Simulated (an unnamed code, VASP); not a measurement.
**AlRu in VASP and in the unnamed code**

```
CELL_PARAMETERS angstrom
3.00547 0.00000 0.00000
0.00000 3.00547 0.00000
0.00000 0.00000 3.00547
ATOMIC_POSITIONS crystal
Al 0.50000 0.50000 0.50000
Ru 0.00000 0.00000 0.00000
```

Alike in both runs: task relaxation of cell and atoms; functional PBE; k mesh 14 × 14 × 14; occupations gaussian, width 0.1 eV; no spin polarisation.

```csv
,VASP,unnamed code
version,VASP 6.6.1,unnamed code
potentials or method,"VASP PAW PBE potentials, release 64 (Al, Ru_pv), cutoff 600 eV","scalar-relativistic, plane waves, PAW"
valence electrons in the cell,17,19
```

|  | VASP | unnamed code | unnamed code less VASP |
| --- | --- | --- | --- |
| gap on the k mesh at the Fermi level, each at its own relaxed structure (eV) | none | none | - |
| relaxed volume (Å³/atom) | 13.55 | 13.55 | -0.001 |
| relaxed cell length with the largest relative difference (Å) | 3.004 | 3.004 | 0.0000 |

A gap of «none» marks a metal or a gap that the smearing closes. VASP's potentials hold 17 valence electrons a cell and the unnamed code's 19, so a difference there can come from the potentials and not from the codes.
